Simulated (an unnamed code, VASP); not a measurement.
**InGaTe3: VASP beside the unnamed code**

```
In Ga Te
1.0
     4.24608    0.00000    0.00000
    -2.12304    3.67721    0.00000
     0.00000    0.00000    9.55638
In Ga Te
1 1 3
Direct
  0.00000 0.00000 0.24124
  0.00000 0.00000 0.05639
  0.33333 0.66667 0.74336
  0.66667 0.33333 0.74336
  0.00000 0.00000 0.87050
```

Alike in both runs: task single point; functional PBE; k mesh 6 × 6 × 2; occupations gaussian, width 0.1 eV; no spin polarisation.

```csv
,VASP,unnamed code
version,VASP 6.6.1,unnamed code
potentials or method,"VASP PAW PBE potentials, release 64 (In_d, Ga_d, Te)","scalar-relativistic, plane waves, PAW"
plane-wave cutoff (eV),520,420
valence electrons in the cell,44,74
```

|  | VASP | unnamed code | unnamed code less VASP |
| --- | --- | --- | --- |
| gap on the k mesh at the Fermi level (eV) | none | none | - |
| rms of the force components (eV/Å) | 9.878 | 9.951 | +0.0734 |

Atom by atom the forces differ by 0.086 eV/Å (rms over components). A gap of «none» marks a metal or a gap that the smearing closes. VASP's potentials hold 44 valence electrons a cell and the unnamed code's 74, so a difference there can come from the potentials and not from the codes.

Spin-orbit coupling is off throughout.

How long it took:

- unnamed code: 3.5 s of wall time on 1 thread of an AMD EPYC 9R45 (Zen 5), started by `dft run input.yaml --threads 1 --pin off --max-ram 2560MiB --backend cpu --events-out ev --progress --plain --runs-dir out`.

Each time is that of a single run on a shared host, so it is rough. A run may also have computed things that aren't shown. The unnamed code was a development build.
